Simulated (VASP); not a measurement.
# NiO (Fm-3m) in VASP: further runs

NiO is run at these levels: PBEsol+U; tasks: single point.

Program: VASP 6.6.1. These are calculated values, not measurements. Logs are shortened: lines on timing, memory, paths and dates and some standing lists are left out, and cuts for length are marked.

## 1. The cell of the first run

It takes space group Fm-3m (No. 225, cubic). Conventional cell: a = 4.183 Å, b = 4.183 Å, c = 4.183 Å, α = 90.00°, β = 90.00°, γ = 90.00°. Ni (site symmetry m-3m) has 6 O at 2.09 Å within 2.8 Å. Within 2.8 Å of O (site symmetry m-3m) lie 6 Ni at 2.09 Å.

## 2. Single point, PBEsol+U, collinear spin, ferromagnetic start

Contents of INCAR:

```
SYSTEM = NiO
ALGO = Normal
EDIFF = 1E-6
ENCUT = 600
GGA = PS
GGA_COMPAT = .False.
ISIF = 2
ISMEAR = 0
ISPIN = 2
LASPH = .True.
LCHARG = .False.
LDAU = .True.
LDAUJ = 0 0
LDAUL = 2 -1
LDAUPRINT = 1
LDAUTYPE = 2
LDAUU = 7.2 0
LMAXMIX = 4
LORBIT = 11
LREAL = .False.
LWAVE = .False.
MAGMOM = 2 0
NBANDS = 19
NELM = 200
PREC = Accurate
SIGMA = 0.05
```

Contents of KPOINTS:

```
k-points
0
Gamma
  6 6 6
  0 0 0
```

Contents of POSCAR:

```
NiO
1.0
    0.0000000000      2.0913095126      2.0913095126
    2.0913095126      0.0000000000      2.0913095126
    2.0913095126      2.0913095126      0.0000000000
Ni O
1 1
Direct
    0.0000000000      0.0000000000      0.0000000000
    0.5000000000      0.5000000000      0.5000000000
```

Potentials or basis: VASP PAW PBE potentials, release 64 (Ni, O).

Launch:

```bash
cat potpaw_PBE.64/Ni/POTCAR potpaw_PBE.64/O/POTCAR > POTCAR
mpirun -np 1 vasp_std > vasp.out
```

OUTCAR:

```text
SYSTEM = NiO
   EDIFF = 1E-6
   ENCUT = 600
   GGA = PS
   ISIF = 2
   ISMEAR = 0
   ISPIN = 2
   LASPH = .True.
   LORBIT = 11
   LREAL = .False.
   NELM = 200
   PREC = Accurate

 ion  position               nearest neighbor table
   1  0.000  0.000  0.000-   2 2.09   2 2.09   2 2.09   2 2.09   2 2.09   2 2.09
   2  0.500  0.500  0.500-   1 2.09   1 2.09   1 2.09   1 2.09   1 2.09   1 2.09

  LATTYP: Found a face centered cubic cell.
 ALAT       =     4.1826190252

  Lattice vectors:

 A1 = (   0.0000000000,   2.0913095126,   2.0913095126)
 A2 = (   2.0913095126,   0.0000000000,   2.0913095126)
 A3 = (   2.0913095126,   2.0913095126,   0.0000000000)

Analysis of symmetry for initial positions (statically):
=====================================================================
 Subroutine PRICEL returns:
 Original cell was already a primitive cell.

 Routine SETGRP: Setting up the symmetry group for a
 face centered cubic supercell.

 Subroutine GETGRP returns: Found 48 space group operations
 (whereof 48 operations were pure point group operations)
 out of a pool of 48 trial point group operations.

The static configuration has the point symmetry O_h .

Analysis of symmetry for dynamics (positions and initial velocities):
=====================================================================
 Subroutine PRICEL returns:
 Original cell was already a primitive cell.

 Routine SETGRP: Setting up the symmetry group for a
 face centered cubic supercell.

 Subroutine GETGRP returns: Found 48 space group operations
 (whereof 48 operations were pure point group operations)
 out of a pool of 48 trial point group operations.

The dynamic configuration has the point symmetry O_h .

Analysis of structural, dynamic, and magnetic symmetry:
=====================================================================
 Subroutine PRICEL returns:
 Original cell was already a primitive cell.

 Routine SETGRP: Setting up the symmetry group for a
 face centered cubic supercell.

 Subroutine GETGRP returns: Found 48 space group operations
 (whereof 48 operations were pure point group operations)
 out of a pool of 48 trial point group operations.

The overall configuration has the point symmetry O_h .

 Subroutine INISYM returns: Found 48 space group operations
 (whereof 48 operations are pure point group operations),
 and found     1 'primitive' translations

----------------------------------------------------------------------------------------

                                     Primitive cell

  volume of cell :      18.2930

  direct lattice vectors                    reciprocal lattice vectors
     0.000000000  2.091309513  2.091309513    -0.239084649  0.239084649  0.239084649
     2.091309513  0.000000000  2.091309513     0.239084649 -0.239084649  0.239084649
     2.091309513  2.091309513  0.000000000     0.239084649  0.239084649 -0.239084649

  length of vectors
     2.957558276  2.957558276  2.957558276     0.414106759  0.414106759  0.414106759

  position of ions in fractional coordinates (direct lattice)
     0.000000000  0.000000000  0.000000000
     0.500000000  0.500000000  0.500000000

  ion indices of the primitive-cell ions
   primitive index   ion index
                 1           1
                 2           2

----------------------------------------------------------------------------------------

 KPOINTS: k-points

Automatic generation of k-mesh.
 Grid dimensions read from file:
 generate k-points for:    6    6    6

 Generating k-lattice:

  Cartesian coordinates                     Fractional coordinates (reciprocal lattice)
    -0.039847441  0.039847441  0.039847441     0.166666667  0.000000000  0.000000000
[... 62 lines left out ...]
   NUPDOWN=      -1.0000    fix difference up-down
   EMIN   =  10.00;   EMAX   =-10.00  energy-range for DOS
   EFERMI =   0.00;   METHOD = LEGACY
   ISMEAR =     0;   SIGMA  =   0.05  broadening in eV -4-tet -1-fermi 0-gaus
   EFERMI_NEDOS =   21; number of points for ismear=-14 and -15
   IALGO  =     38    algorithm
   IMIX   =      4    mixing-type and parameters
     AMIX     =   0.40;   BMIX     =  1.00
     AMIX_MAG =   1.60;   BMIX_MAG =  1.00
  volume/ion in A,a.u.               =       9.15        61.72
  Fermi-wavevector in a.u.,A,eV,Ry     =   1.565621  2.958594 33.350161  2.451168
  Thomas-Fermi vector in A             =   2.668070
   LORBIT       =     11    0 simple, 1 ext, 2 COOP (PROOUT), +10 PAW based schemes
 LDA+U is selected, type is set to LDAUTYPE =  2
   angular momentum for each species LDAUL =     2   -1
   U (eV)           for each species LDAUU =   7.2  0.0
   J (eV)           for each species LDAUJ =   0.0  0.0
   GGA     = PS    functional components
   LHFCALC =     F    Hartree Fock is set to
   AEXX    =    0.0000 exact exchange contribution
   IVDW    =     0    specifies the selected vdW correction
   LEPSILON=     F    determine dielectric tensor
   LRPA    =     F    only Hartree local field effects (RPA)
 spin polarized calculation
 Gauss-broadening in eV      SIGMA  =   0.05
  energy-cutoff  :      600.00
  volume of cell :       18.29
 maximum number of plane-waves:       624
   NGX = 11   NGY = 11   NGZ = 11

atom =   1  type =  1  l = 2

 onsite density matrix

spin component  1

  0.9865  0.0000  0.0000  0.0000 -0.0000
  0.0000  0.9865  0.0000 -0.0000 -0.0000
  0.0000  0.0000  1.0444 -0.0000  0.0000
  0.0000 -0.0000 -0.0000  0.9865  0.0000
 -0.0000 -0.0000  0.0000  0.0000  1.0444

spin component  2

  0.9853  0.0000 -0.0000  0.0000  0.0000
  0.0000  0.9853 -0.0000 -0.0000 -0.0000
 -0.0000 -0.0000  0.1329 -0.0000  0.0000
  0.0000 -0.0000 -0.0000  0.9853  0.0000
  0.0000 -0.0000  0.0000  0.0000  0.1329

 occupancies and eigenvectors

  o =  0.1329  v =  0.0000  0.0000  0.0000  0.0000  0.0000  0.0000  0.0000  0.0044  0.0000 -1.0000      0.0000  0.0000  0.0000  0.0000  0.0000  0.0000  0.0000  0.0000  0.0000  0.0000
  o =  0.1329  v =  0.0000  0.0000  0.0000  0.0000  0.0000  0.0000 -0.0000  1.0000  0.0000  0.0044      0.0000  0.0000  0.0000  0.0000  0.0000  0.0000  0.0000  0.0000  0.0000  0.0000
  o =  0.9853  v =  0.0000  0.0000  0.0000  0.0000  0.0000  0.0000  0.9985  0.0000  0.0553  0.0000      0.0000  0.0000  0.0000  0.0000  0.0000  0.0000  0.0000  0.0000  0.0000  0.0000
  o =  0.9853  v =  0.0000  0.0000  0.0000  0.0000  0.0000  0.0000 -0.0553 -0.0000  0.9985 -0.0000      0.0000  0.0000  0.0000  0.0000  0.0000  0.0000  0.0000  0.0000  0.0000  0.0000
  o =  0.9853  v =  0.0000  0.0000  0.0000  0.0000  0.0000  1.0000  0.0000  0.0000  0.0000  0.0000      0.0000  0.0000  0.0000  0.0000  0.0000  0.0000  0.0000  0.0000  0.0000  0.0000
  o =  0.9865  v =  1.0000  0.0000  0.0000  0.0000  0.0000  0.0000  0.0000  0.0000  0.0000  0.0000      0.0000  0.0000  0.0000  0.0000  0.0000  0.0000  0.0000  0.0000  0.0000  0.0000
  o =  0.9865  v =  0.0000  0.9065 -0.0000  0.4222  0.0000  0.0000  0.0000  0.0000  0.0000  0.0000      0.0000  0.0000  0.0000  0.0000  0.0000  0.0000  0.0000  0.0000  0.0000  0.0000
  o =  0.9865  v =  0.0000  0.4222  0.0000 -0.9065  0.0000  0.0000  0.0000  0.0000  0.0000  0.0000      0.0000  0.0000  0.0000  0.0000  0.0000  0.0000  0.0000  0.0000  0.0000  0.0000
  o =  1.0444  v =  0.0000  0.0000  1.0000  0.0000 -0.0005  0.0000  0.0000  0.0000  0.0000  0.0000      0.0000  0.0000  0.0000  0.0000  0.0000  0.0000  0.0000  0.0000  0.0000  0.0000
  o =  1.0444  v =  0.0000 -0.0000  0.0005  0.0000  1.0000  0.0000  0.0000  0.0000  0.0000  0.0000      0.0000  0.0000  0.0000  0.0000  0.0000  0.0000  0.0000  0.0000  0.0000  0.0000

 number of electron      16.0000005 magnetization       2.0000000

 Free energy of the ion-electron system (eV)
  ---------------------------------------------------
  ext. energy  EPLUGINS =         0.00000000
  ---------------------------------------------------
  free energy    TOTEN  =       -10.85232973 eV

  energy without entropy =      -10.85232973  energy(sigma->0) =      -10.85232973

 E-fermi :   6.6385     XC(G=0): -12.8822

 val. band max:        6.4314162579   @ k =   0.5000   0.0000   0.0000
 cond. band min:       9.2225101825   @ k =   0.0000   0.0000   0.0000
 fundamental gap:      2.7910939245
 Fermi energy:         6.6384889690

 spin component 1

 k-point     1 :       0.0000    0.0000    0.0000
  band No.  band energies     occupation
      1     -12.1867      1.00000
      2      -0.1257      1.00000
      3      -0.1257      1.00000
      4       1.0511      1.00000
      5       1.0511      1.00000
      6       1.0511      1.00000
[... 328 lines left out ...]
      5       0.7956      1.00000
      6       1.8757      1.00000
[... 11 lines left out ...]
     18      39.7653      0.00000
     19      42.5214      0.00000
 Fermi energy:         6.6384889690

 spin component 2

 k-point     1 :       0.0000    0.0000    0.0000
  band No.  band energies     occupation
      1     -11.8924      1.00000
      2       2.1521      1.00000
      3       2.1521      1.00000
      4       2.1527      1.00000
      5       5.5223      1.00000
      6       5.5223      1.00000
[... 329 lines left out ...]
      6       3.5851      1.00000
[... 11 lines left out ...]
     18      41.2049      0.00000
     19      42.8290      0.00000

------------------------ aborting loop because EDIFF is reached ----------------------------------------

  FORCE on cell =-STRESS in cart. coord.  units (eV):
  Direction    XX          YY          ZZ          XY          YZ          ZX
  --------------------------------------------------------------------------------------
  -------------------------------------------------------------------------------------
  Total       -1.1242689     -1.1242689     -1.1242689      0.0000000     -0.0000000      0.0000000
  in kB      -98.4681623    -98.4681623    -98.4681623      0.0000000     -0.0000000      0.0000000
  external PRESSURE =     -98.4681623 kB  Pullay stress =       0.0000000 kB

 VOLUME and BASIS-vectors are now :
 -----------------------------------------------------------------------------
  energy-cutoff  :      600.00
  volume of cell :       18.29
      direct lattice vectors                 reciprocal lattice vectors
     0.000000000  2.091309513  2.091309513    -0.239084649  0.239084649  0.239084649
     2.091309513  0.000000000  2.091309513     0.239084649 -0.239084649  0.239084649
     2.091309513  2.091309513  0.000000000     0.239084649  0.239084649 -0.239084649

 POSITION                                       TOTAL-FORCE (eV/Angst)
 -----------------------------------------------------------------------------------
      0.00000      0.00000      0.00000        -0.000000      0.000000     -0.000000
      2.09131      2.09131      2.09131         0.000000     -0.000000      0.000000
 -----------------------------------------------------------------------------------
    total drift:                                0.000000     -0.000000     -0.000000

  FREE ENERGIE OF THE ION-ELECTRON SYSTEM (eV)
  ---------------------------------------------------
  free  energy   TOTEN  =       -10.8523297296 eV

  energy  without entropy=      -10.8523297296  energy(sigma->0) =      -10.85232973

 total charge

# of ion       s       p       d       tot
------------------------------------------
    1        0.348   0.430   8.240   9.018
    2        1.537   3.462   0.000   4.999
--------------------------------------------------
tot          1.885   3.892   8.240  14.018

 magnetization (x)

# of ion       s       p       d       tot
------------------------------------------
    1        0.011   0.013   1.823   1.847
    2        0.016   0.139   0.000   0.155
--------------------------------------------------
tot          0.027   0.152   1.823   2.002
```

It took 12 s on 1 thread of Intel Xeon 8259CL, shared host; peak memory 0.15 GiB.

What came out:

```
Free energy                                           : -10.8523 eV
Pressure                                              : -9.8 GPa
Band gap on the k mesh                                : 2.79 eV (least direct gap 3.45 eV)
Net moment                                            : 2.00 μB per cell
Site moments                                          : Ni +1.85; O +0.15 μB
Valence electrons inside the program's atomic spheres : Ni 9.02; O 5.00
```

Levels at points of the mesh, in eV from the valence-band top:
Spin up:
```tsv
k point	band 5	band 6	band 7	band 8	band 9	band 10	band 11	band 12	band 13	band 14
(0.00, 0.00, 0.00)	-5.38	-5.38	-1.24	-1.24	-1.24	2.79	17.46	17.46	17.46	18.91
(0.50, 0.00, 0.00)	-4.88	-4.88	-3.30	0.00	0.00	6.74	11.18	14.98	14.98	20.52
(0.50, 0.50, 0.00)	-5.41	-4.56	-4.56	-2.64	-2.64	7.07	11.14	11.96	17.74	17.74
```
Spin down:
```csv
k point,band 5,band 6,band 7,band 8,band 9,band 10
"(0.00, 0.00, 0.00)",-0.91,-0.91,-0.91,2.84,2.84,3.14
"(0.50, 0.00, 0.00)",-2.35,-1.88,-1.88,5.15,5.15,6.93
"(0.50, 0.50, 0.00)",-3.36,-2.32,-2.32,3.30,3.75,7.72
```

Eigenvalues of the final occupation matrices:
| site | spin | trace | eigenvalues |
| --- | --- | --- | --- |
| site 1 d | 1 | 5.05 | 0.99 0.99 0.99 1.04 1.04 |
| site 1 d | 2 | 3.22 | 0.13 0.13 0.99 0.99 0.99 |

Caveat: the k points lie up to 0.43 Å⁻¹ apart; the PAW data sets were made with another functional, which shifts forces and pressure a little; a cell with one magnetic atom can't hold antiferromagnetic order, which such compounds often take.

## 3. Single point, PBEsol+U, non-collinear spin, typed start, spin-orbit coupling

Contents of INCAR:

```
  PREC = Accurate
  ENCUT = 600
  EDIFF = 1E-6
  ISMEAR = 0
  SIGMA = 0.05
  LREAL = F
  LASPH = T
  NELM = 200
  ALGO = Normal
  ISIF = 2
  LWAVE = F
  LCHARG = T
  LNONCOLLINEAR = T
  MAGMOM = 1.097 1.097 1.097 0 0 0
  LORBIT = 11
  LSORBIT = T
  GGA_COMPAT = F
  LORBMOM = T
  LMAXMIX = 4
  LDAU = T
  LDAUTYPE = 2
  LDAUL = 2 -1
  LDAUU = 7.2 0
  LDAUJ = 0 0
  LDAUPRINT = 1
  GGA = PS
  LVHAR = T
  NBANDS = 28
```

Contents of KPOINTS:

```
Automatic mesh
0
Gamma
  10 10 10
```

POSCAR is that of step 2.

Potentials or basis: VASP PAW PBE potentials, release 64 (Ni, O).

Launch:

```bash
cat potpaw_PBE.64/Ni/POTCAR potpaw_PBE.64/O/POTCAR > POTCAR
mpirun -np 1 vasp_ncl > vasp.out
```

It took 5.5 min on 1 thread of Intel Xeon 8259CL, shared host; peak memory 0.31 GiB.

Results (log left out):

```yaml
Free_energy: -10.8665 eV
Pressure: -9.7 GPa
Net_moment: 1.99 μB per cell
Valence_electrons_inside_the_program's_atomic_spheres: Ni 9.02; O 5.00
```

Moments on the atoms (μB; x, y, z):
```
Ni  1.06 1.06 1.06
O   0.09 0.09 0.09
```

Caveat: the cell stands under tension; the PAW data sets were made with another functional, which shifts forces and pressure a little; a cell with one magnetic atom can't hold antiferromagnetic order, which such compounds often take. The state reached can hang on the start; a lower one may exist.

[end of part 1 of 2]
